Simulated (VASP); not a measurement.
**PbO: single point with LDA**

PbO:

```
CELL_PARAMETERS angstrom
3.98040 0.00000 0.00000
0.00000 3.98040 0.00000
0.00000 0.00000 5.00091
ATOMIC_POSITIONS crystal
Pb 0.00000 0.50000 0.23663
Pb 0.50000 0.00000 0.76337
O 0.00000 0.00000 0.00000
O 0.50000 0.50000 0.00000
```

```json
{
 "Program": "VASP 6.6.1",
 "Task": "single point",
 "Functional": "LDA",
 "Potentials or basis": "VASP PAW LDA potentials, release 64 (Pb_d, O_h)",
 "Cutoff": "1340 eV",
 "k mesh": "6 × 6 × 6",
 "Occupations": "gaussian, width 0.01 eV",
 "Spin": "no spin polarisation",
 "Dipole correction": "no",
 "Further INCAR settings": "ALGO = Normal; EDIFF = 1e-06; NBANDS = 28"
}
```

```yaml
Pressure: -2.0 GPa
Largest_force: 0.192 eV/Å
Band_gap_on_the_k_mesh: 1.18 eV (least direct gap 2.22 eV)
```

Forces in eV/Å, atoms in the order of the input:
```
Pb   0.000  0.000 -0.192
Pb   0.000  0.000  0.192
O    0.000  0.000  0.000
O    0.000  0.000  0.000
```

Stress tensor (GPa, compression positive):
```
-2.23  0.00  0.00
 0.00 -2.23  0.00
 0.00  0.00 -1.67
```

Levels at points of the mesh, in eV from the valence-band top:
```tsv
k point	band 16	band 17	band 18	band 19	band 20	band 21	band 22	band 23	band 24	band 25
(0.00, 0.00, 0.00)	-4.33	-1.70	-1.68	-1.68	0.00	2.34	5.36	5.61	5.61	6.54
(0.50, 0.00, 0.00)	-3.22	-3.04	-3.04	-1.65	-1.65	3.36	3.36	6.50	6.50	6.65
(0.50, 0.50, 0.00)	-3.46	-1.62	-1.62	-1.04	-1.04	1.18	1.18	5.22	5.22	7.83
(0.00, 0.00, 0.50)	-4.16	-1.74	-1.71	-1.71	-0.91	1.83	3.94	3.94	4.20	8.66
(0.50, 0.00, 0.50)	-3.72	-3.01	-3.01	-0.96	-0.96	3.06	3.06	6.27	6.27	7.30
(0.50, 0.50, 0.50)	-3.92	-2.23	-2.23	-1.05	-1.05	3.45	3.45	4.71	4.71	5.68
```

Run time: 2.2 min on 1 thread of AMD EPYC 9R45 (Zen 5) (shared host), peak memory 0.45 GiB.

Caveat: spin-orbit coupling is left out, which moves the levels of the heavy elements. A k mesh can miss the band edges.
